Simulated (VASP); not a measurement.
# Zn (Im-3m) in VASP: a series of runs, part 2 of 2

VASP 6.6.1.

### 5 Single point, LDA

This run uses another cell than the first one, of 13.66 Å³/atom.

File INCAR:

```
SYSTEM = Zn
  PREC = Accurate
  ENCUT = 500
  EDIFF = 1E-6
  ISMEAR = 0
  SIGMA = 0.1
  LREAL = .FALSE.
  LASPH = .TRUE.
  NELM = 120
  ALGO = Normal
  ISIF = 2
  LWAVE = .FALSE.
  LCHARG = .FALSE.
  GGA = CA
  NBANDS = 12
  GGA_COMPAT = .FALSE.
```

File KPOINTS:

```
Automatic mesh
0
G
  20 20 20
  0 0 0
```

File POSCAR:

```
Zn
1.0
   -1.5057834831      1.5057834831      1.5057834831
    1.5057834831     -1.5057834831      1.5057834831
    1.5057834831      1.5057834831     -1.5057834831
Zn
1
Direct
    0.0000000000      0.0000000000      0.0000000000
```

Potentials or basis: VASP PAW LDA potentials, release 64 (Zn).

Started as:

```sh
$ cat potpaw_LDA.64/Zn/POTCAR > POTCAR
$ mpirun -np 1 vasp_std > vasp.out
```

OUTCAR:

```text
SYSTEM = Zn
   PREC = Accurate
   ENCUT = 500
   EDIFF = 1E-6
   ISMEAR = 0
   LREAL = .FALSE.
   LASPH = .TRUE.
   NELM = 120
   ISIF = 2
   GGA = CA

 ion  position               nearest neighbor table
   1  0.000  0.000  0.000-

  LATTYP: Found a body centered cubic cell.
 ALAT       =     3.0115669662

  Lattice vectors:

 A1 = (  -1.5057834831,   1.5057834831,   1.5057834831)
 A2 = (   1.5057834831,  -1.5057834831,   1.5057834831)
 A3 = (   1.5057834831,   1.5057834831,  -1.5057834831)

Analysis of symmetry for initial positions (statically):
=====================================================================
 Subroutine PRICEL returns:
 Original cell was already a primitive cell.

 Routine SETGRP: Setting up the symmetry group for a
 body centered cubic supercell.

 Subroutine GETGRP returns: Found 48 space group operations
 (whereof 48 operations were pure point group operations)
 out of a pool of 48 trial point group operations.

The static configuration has the point symmetry O_h .

Analysis of symmetry for dynamics (positions and initial velocities):
[... 166 lines left out ...]
      1      -7.5753      2.00000
      2      -4.4091      2.00000
      3      -4.4091      2.00000
      4      -4.4091      2.00000
      5      -3.7828      2.00000
      6      -3.7828      2.00000
      7      24.6637      0.00000
      8      24.6637      0.00000
      9      24.6637      0.00000
     10      25.7394      0.00000
     11      25.7394      0.00000
     12      25.7394      0.00000
[... 331 lines left out ...]
 k-point    24 :       0.2500    0.1000   -0.0000
  band No.  band energies     occupation
      1      -5.2053      2.00000
      2      -4.6377      2.00000
      3      -4.1327      2.00000
      4      -3.8883      2.00000
      5      -3.7393      2.00000
      6      -3.1406      2.00000
      7      10.3629      0.00000
      8      15.0758      0.00000
      9      17.9388      0.00000
     10      22.6912      0.00000
     11      25.2981      0.00000
     12      27.3788      0.00000

 [... further k-points ...]

------------------------ aborting loop because EDIFF is reached ----------------------------------------

  FORCE on cell =-STRESS in cart. coord.  units (eV):
  Direction    XX          YY          ZZ          XY          YZ          ZX
  --------------------------------------------------------------------------------------
  -------------------------------------------------------------------------------------
  Total        0.0569886      0.0569886      0.0569886     -0.0000000     -0.0000000      0.0000000
  in kB        6.6857649      6.6857649      6.6857649     -0.0000000     -0.0000000      0.0000000
  external PRESSURE =       6.6857649 kB  Pullay stress =       0.0000000 kB

 VOLUME and BASIS-vectors are now :
 -----------------------------------------------------------------------------
  energy-cutoff  :      500.00
  volume of cell :       13.66
      direct lattice vectors                 reciprocal lattice vectors
    -1.505783483  1.505783483  1.505783483     0.000000000  0.332053051  0.332053051
     1.505783483 -1.505783483  1.505783483     0.332053051  0.000000000  0.332053051
     1.505783483  1.505783483 -1.505783483     0.332053051  0.332053051  0.000000000

 POSITION                                       TOTAL-FORCE (eV/Angst)
 -----------------------------------------------------------------------------------
      0.00000      0.00000      0.00000        -0.000000      0.000000     -0.000000
 -----------------------------------------------------------------------------------
    total drift:                                0.000000     -0.000000      0.000000

  FREE ENERGIE OF THE ION-ELECTRON SYSTEM (eV)
  ---------------------------------------------------
  free  energy   TOTEN  =        -1.7782572884 eV

  energy  without entropy=       -1.7769302563  energy(sigma->0) =       -1.77759377
```

OSZICAR:

```text
N       E                     dE             d eps       ncg     rms          rms(c)
DAV:   1     0.405704042585E+02    0.40570E+02   -0.64743E+03  6408   0.159E+03
DAV:   2    -0.772507972344E+00   -0.41343E+02   -0.38961E+02  6380   0.212E+02
DAV:   3    -0.192615871950E+01   -0.11537E+01   -0.11523E+01  7056   0.356E+01
DAV:   4    -0.192842513053E+01   -0.22664E-02   -0.22663E-02  6788   0.152E+00
DAV:   5    -0.192842671382E+01   -0.15833E-05   -0.15830E-05  6912   0.392E-02    0.367E+00
DAV:   6    -0.179419490903E+01    0.13423E+00   -0.67306E-01  6904   0.169E+01    0.263E+00
DAV:   7    -0.178314395489E+01    0.11051E-01   -0.14251E-02  6744   0.241E+00    0.133E+00
DAV:   8    -0.177827100124E+01    0.48730E-02   -0.17089E-03  7804   0.562E-01    0.274E-02
DAV:   9    -0.177825713966E+01    0.13862E-04   -0.94688E-05  9312   0.153E-01    0.223E-02
DAV:  10    -0.177825728844E+01   -0.14877E-06   -0.67171E-06  6472   0.447E-02
   1 F= -.17782573E+01 E0= -.17775938E+01  d E =-.132703E-02
```

Run time: 28 s. Hardware: 1 thread of Intel Xeon 8481C, shared host; peak memory 0.15 GiB.

Results:

| Item | Value |
| --- | --- |
| Free energy | -1.7783 eV |
| Pressure | 0.7 GPa |
| Band gap on the k mesh | zero (bands 6 and 7 overlap by 5.15 eV) |

Levels at points of the mesh, in eV from the Fermi level:
```csv
k point,band 2,band 3,band 4,band 5,band 6,band 7,band 8,band 9,band 10,band 11
"(0.00, 0.00, 0.00)",-8.33,-8.33,-8.33,-7.71,-7.71,20.74,20.74,20.74,21.82,21.82
"(0.50, 0.00, 0.00)",-8.71,-7.74,-7.66,-7.29,-3.27,-0.93,12.07,13.40,16.29,18.19
"(0.50, 0.50, 0.50)",-9.04,-7.39,-7.39,-7.39,4.23,4.23,4.23,8.68,9.04,9.04
```

### 6 Overview

```csv
task,cell,k mesh,gap on the mesh (eV),pressure (GPa),relaxed volume (Å³/atom)
single point,"a = 2.596 Å, angles 109.5°, 1 atom",8 × 8 × 8,none,0.7,-
relaxation of cell and atoms,"relaxed from a = 2.718 Å, angles 109.5°, 1 atom",8 × 8 × 8,none,0.3,13.51
relaxation of cell and atoms,"relaxed from a = 2.596 Å, angles 109.5°, 1 atom",20 × 20 × 20,none,0.0,13.74
single point,"a = 2.608 Å, angles 109.5°, 1 atom",20 × 20 × 20,none,0.7,-
```

Alike in all rows: level LDA; potentials or basis VASP PAW LDA potentials, release 64 (Zn); no spin polarisation; cutoff (eV) 500; smearing gaussian 0.1 eV.

Caveats: some runs use coarse meshes.

Total energies depend on the potentials used, so only differences within one code and one set of settings carry meaning.
